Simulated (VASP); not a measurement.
Here is a VASP 6.6.1 calculation.

Contents of INCAR:

```
  PREC = Accurate
  ENCUT = 520
  EDIFF = 1E-7
  ISMEAR = 0
  SIGMA = 0.1
  LREAL = Auto
  LASPH = True
  NELM = 60
  ALGO = Fast
  ISIF = 2
  LWAVE = False
  LCHARG = True
  GGA = PE
  LELF = True
  LVHAR = True
  NBANDS = 48
```

File KPOINTS:

```
Automatic mesh
0
Gamma
  6 6 5
```

POSCAR

```
Al13Ni3
1.0
    5.6319080000      0.2018970000     -0.2210110000
    0.2018970000      5.6318530000     -0.2210890000
   -0.2210110000     -0.2210890000      7.6112150000
Al Ni
13 3
Direct
    0.0201285868      0.0208065348      0.9994370104
    0.5085784722      0.0361404380      0.9818551554
    0.0351339068      0.5089854028      0.9820033806
    0.2219810711      0.2233269582      0.3051887875
    0.5282677049      0.5289793595      0.9722614901
    0.5429258843      0.9311921245      0.5132925967
    0.7096886852      0.2588901881      0.2762692047
    0.9304207636      0.5441242352      0.5132143258
    0.2583740731      0.7110125277      0.2757223329
    0.2512387828      0.2522340478      0.7055911983
    0.7654971736      0.7663316368      0.2283945434
    0.7642360673      0.2459519760      0.7296817272
    0.2450175946      0.7650738961      0.7299521117
    0.9801692926      0.9808770257      0.4956362795
    0.4786528370      0.4798676767      0.5176189314
    0.7745461543      0.7753170746      0.7760824278
```

Potentials or basis: VASP PAW PBE potentials, release 64 (Al, Ni).

The run is started by

```sh
$ cat potpaw_PBE.64/Al/POTCAR potpaw_PBE.64/Ni/POTCAR > POTCAR
$ mpirun -np 1 vasp_std > vasp.out
```

(1) Estimate the band gap on the k mesh.

(2) Predict the pressure.

(3) What does it give for the largest force?

Answers

(1) zero (an odd number of electrons rules out a gap without spin polarisation).

(2) 0.5 GPa.

(3) 0.159 eV/Å.

The PBE single point behind this (16 atoms in its input) took 36 min of wall time on one MPI rank of AMD EPYC 7R43 (Zen 3). The host was shared with other jobs, which can slow a run.
